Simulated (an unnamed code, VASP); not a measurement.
**One calculation of InAs, two programs**

Contents of INCAR:

```
PREC     = Accurate       # precision mode
ENCUT    = 400            # plane-wave cutoff, eV
EDIFF    = 1E-6           # SCF threshold, eV
ISMEAR   = 0              # smearing method
SIGMA    = 0.01           # smearing width, eV
LREAL    = False          # projectors in reciprocal space
LASPH    = True           # aspherical terms in the spheres
NELM     = 120            # most SCF steps
ALGO     = Normal         # electronic algorithm
ISIF     = 2              # what is computed and relaxed
LWAVE    = False          # write WAVECAR
LCHARG   = True           # write CHGCAR
LDIPOL   = True         
IDIPOL   = 3            
DIPOL    = 0.5 0.5 0.500
GGA      = PE             # functional
IVDW     = 12             # dispersion correction
LELF     = True           # ELF
LVHAR    = True         
LVACPOTAV= True         
NBANDS   = 16             # bands
GGA_COMPAT= False        
NELMDL   = -8
```

Contents of KPOINTS:

```
regular mesh
0
Gamma
  9 9 1
```

Contents of POSCAR:

```
InAs
1.0
    4.3420000000      0.0000000000      0.0000000000
   -2.1710000000      3.7602823032      0.0000000000
    0.0000000000      0.0000000000     28.0000000000
In As
1 1
Direct
    0.3333333333      0.6666666667      0.5128035714
    0.6666666667      0.3333333333      0.4871964286
```

Input for the unnamed code:

```yaml
crystal:
  lattice:
    - [4.342, 0.0, 0.0]
    - [-2.171, 3.7602823032, 0.0]
    - [0.0, 0.0, 28.0]
  atoms:
    - { symbol: In, position: [0.3333333333, 0.6666666667, 0.5128035714] }
    - { symbol: As, position: [0.6666666667, 0.3333333333, 0.4871964286] }
  periodic: [true, true, false]
basis:
  ecutwfc: 420
kpoints:
  mp_grid: { grid: [9, 9, 1] }
hamiltonian:
  xc: pbe
  pseudopotentials: { kind: paw, paw: { folder: soft_1 } }
  dispersion: d3bj
scf:
  occupations: { method: gaussian, width: 0.01 }
output:
  forces: true
  stress: true
  eigenvalues: true
  write_density: true
  write_potential: true
  elf: true
  volumetric_format: npy
```

Alike in both runs: task single point; functional PBE; dispersion D3(BJ); k mesh 9 × 9 × 1; occupations gaussian, width 0.01 eV; no spin polarisation.

|  | VASP | unnamed code |
| --- | --- | --- |
| version | VASP 6.6.1 | unnamed code |
| potentials or method | VASP PAW PBE potentials, release 64 (In_d, As), cutoff 400 eV | scalar-relativistic, plane waves, PAW |
| valence electrons in the cell | 18 | 28 |

|  | VASP | unnamed code | unnamed code less VASP |
| --- | --- | --- | --- |
| gap on the k mesh at the Fermi level (eV) | 0.87 | 0.88 | +0.006 |
| least direct gap on the mesh (eV) | 0.87 | 0.88 | +0.006 |
| rms of the force components (eV/Å) | 0.076 | 0.078 | +0.0021 |

Atom by atom the forces differ by 0.002 eV/Å (rms over components). VASP's potentials hold 18 valence electrons a cell and the unnamed code's 28, so a difference there can come from the potentials and not from the codes.

Run times:

|  | unnamed code | VASP |
| --- | --- | --- |
| wall time | 12 s | not given |
| run on | 1 thread | 1 core |
| processor | Intel Xeon Platinum 8488C (Sapphire Rapids) | Intel Xeon 6975P-C (Granite Rapids) |
| launch command | `dft run input.yaml --threads 1 --pin off --max-ram 3072MiB --backend cpu --events-out ev --progress --plain --runs-dir out` | `mpirun -np 1 vasp_std > vasp.out` |

Each time is that of a single run on a host shared with other jobs, which can slow it. A time includes anything else that the run computed. The unnamed code was a development build. These times show the scale of the cost.
